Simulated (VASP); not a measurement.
Here is a VASP 6.6.1 calculation.

INCAR

```
PREC = Accurate ; ENCUT = 600
EDIFF = 1E-6 ; ISMEAR = 0
SIGMA = 0.01 ; LREAL = False
LASPH = True ; NELM = 120
ALGO = Normal ; ISIF = 2
LWAVE = False ; LCHARG = True
GGA = PE ; IVDW = 13
LELF = True ; LVHAR = True
NBANDS = 28 ; GGA_COMPAT = False
```

Contents of KPOINTS:

```
Automatic mesh
0
Gamma
  6 6 2
```

File POSCAR:

```
Ba2SrN2
1.0
    3.8297452656      0.0000000000      0.0000000000
   -1.9148726328      3.3166567530      0.0000000000
    0.0000000000      0.0000000000     10.2897574136
Ba Sr N
2 1 2
Direct
    0.6666666667      0.3333333333      0.2154780000
    0.3333333333      0.6666666667      0.7845220000
    0.0000000000      0.0000000000      0.5000000000
    0.6666666667      0.3333333333      0.6607440000
    0.3333333333      0.6666666667      0.3392560000
```

Potentials or basis: VASP PAW PBE potentials, release 64 (Ba_sv, Sr_sv, N).

Launch:

```console
$ cat potpaw_PBE.64/Ba_sv/POTCAR potpaw_PBE.64/Sr_sv/POTCAR potpaw_PBE.64/N/POTCAR > POTCAR
$ mpirun -np 1 vasp_std > vasp.out
```

(1) What does it give for the dispersion energy per atom?

(2) Estimate the largest force.

(3) Predict the band gap on the k mesh.

(4) What does it give for the pressure?

Answers

(1) -0.191 eV.

(2) 0.613 eV/Å.

(3) zero (bands 20 and 21 overlap by 0.35 eV).

(4) 2.8 GPa.

Caveat: semilocal functionals underestimate gaps, and a narrow one can read as zero; spin-orbit coupling is left out, which moves the levels of the heavy elements.

The PBE+D4 single point behind this (5 atoms in its input) took 1.8 min of wall time on one MPI rank of Intel Xeon 8481C. The host was shared, so the time is rough.
